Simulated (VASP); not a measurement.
Set up this calculation in VASP 6.6.1, as the native input.

* Task: single point
* Functional: PBEsol
* Dispersion: D4
* Potentials or basis: VASP PAW PBE potentials, release 64 (Re)
* Cutoff: 600 eV
* k mesh: 18 × 18 × 10
* Occupations: gaussian, width 0.1 eV
* Spin: no spin polarisation
* Dipole correction: no
* Further INCAR settings: ALGO = Normal; EDIFF = 1e-06; NBANDS = 14

The structure of Re lies in POSCAR:

```
Re
1.0
    2.7408043500      0.0000000000      0.0000000000
   -1.3704021750      2.3736061939      0.0000000000
    0.0000000000      0.0000000000      4.4278531186
Re
2
Direct
    0.3333333333      0.6666666667      0.2500000000
    0.6666666667      0.3333333333      0.7500000000
```

These files were run (other wordings do the same):

INCAR

```
SYSTEM = Re
PREC = Accurate
ENCUT = 600
EDIFF = 1E-6
ISMEAR = 0
SIGMA = 0.1
LREAL = .FALSE.
LASPH = .TRUE.
NELM = 120
ALGO = Normal
ISIF = 2
LWAVE = .FALSE.
LCHARG = .FALSE.
GGA = PS
IVDW = 13
NBANDS = 14
GGA_COMPAT = .FALSE.
```

KPOINTS

```
Automatic mesh
0
G
  18 18 10
  0 0 0
```

Potentials or basis: VASP PAW PBE potentials, release 64 (Re).

Launch:

```bash
$ cat potpaw_PBE.64/Re/POTCAR > POTCAR
$ mpirun -np 1 vasp_std > vasp.out
```

It gave:

```yaml
Pressure: 0.2 GPa
Band_gap_on_the_k_mesh: zero (bands 7 and 8 overlap by 3.30 eV)
Dispersion_energy_per_atom: -0.420 eV
```

Caveat: the PAW data sets were made with another functional, which shifts forces and pressure a little; spin-orbit coupling is left out, which moves the levels of the heavy elements.

Run time: 73 s on 1 thread of Intel Xeon 8481C, with other jobs on the host, peak memory 0.23 GiB.
